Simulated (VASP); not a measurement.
Runs of VASP 6.6.1 on K2F. The structure is that of space group Fd-3m (No. 227), or close to it. The cells are those of the table. The cell was generated, and may not be a known phase.

```tsv
task	spin	cell	k mesh	cutoff (eV)	gap on the mesh (eV)	pressure (GPa)	relaxed volume (Å³/atom)
single point	collinear	a = 6.174 Å, angles 60.0°, 6 atoms	4 × 4 × 4	520	none	5.3	-
single point	off	a = 7.193 Å, angles 60.0°, 6 atoms	4 × 4 × 4	520	none	0.2	-
relaxation of cell and atoms	off	relaxed from a = 7.193 Å, angles 60.0°, 6 atoms	6 × 6 × 6	600	none	0.0	45.51
single point	off	a = 6.174 Å, angles 60.0°, 6 atoms	4 × 4 × 4	520	none	5.3	-
single point	off	a = 7.301 Å, angles 60.0°, 6 atoms	6 × 6 × 6	520	none	0.0	-
relaxation of cell and atoms	off	relaxed from a = 6.174 Å, angles 60.0°, 6 atoms	4 × 4 × 4	600	none	0.0	(a)
```

Alike in all rows: level PBE; potentials or basis VASP PAW PBE potentials, release 64 (K_sv, F); smearing gaussian 0.1 eV.

Problem. Estimate the missing entries.

Solution. (a) 42.58.

Caveats: the cell stands under pressure (at least some runs); the volume moved by over 15 % at a fixed basis, so the end points are rough (at least some runs).

A gap of «none» marks levels without a gap at the run's occupations.

Wall times with 6 atoms in the input: PBE single point (4 runs), 28 s to 1.7 min each; PBE cell relaxation (2 runs), 2.1 to 5.7 min each. They ran on one MPI rank of Intel Xeon 6975P-C (Granite Rapids). Launch command: `mpirun -np 1 vasp_std > vasp.out`. This isn't a like-for-like benchmark. The hosts were shared with other jobs.
